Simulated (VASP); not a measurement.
# Ge: single point with PBE

The system is Ge.

```
Ge
1.0
     0.00000    2.88100    2.88100
     2.88100    0.00000    2.88100
     2.88100    2.88100    0.00000
Ge
2
Direct
  0.00000 0.00000 0.00000
  0.25000 0.25000 0.25000
```

- Program: VASP 6.6.1
- Task: single point
- Functional: PBE
- Potentials or basis: VASP PAW PBE potentials, release 64 (Ge_d)
- Cutoff: 500 eV
- k mesh: 11 × 11 × 11
- Occupations: fermi-dirac, width 0.05 eV
- Spin: no spin polarisation
- Dipole correction: no
- Further INCAR settings: ALGO = Normal; EDIFF = 1e-06; NBANDS = 21

* Pressure: -0.1 GPa
* Band gap on the k mesh: zero (filled and empty bands touch)

Levels at points of the mesh, in eV from the Fermi level:
| k point | band 12 | band 13 | band 14 | band 15 | band 16 | band 17 |
| --- | --- | --- | --- | --- | --- | --- |
| (0.00, 0.00, 0.00) | -0.43 | 0.02 | 0.02 | 0.02 | 2.55 | 2.55 |

It took 33 s on 1 thread of Intel Xeon 8481C, with other jobs on the host, peak memory 0.19 GiB.

Caveat: semilocal functionals underestimate gaps, and a narrow one can read as zero.
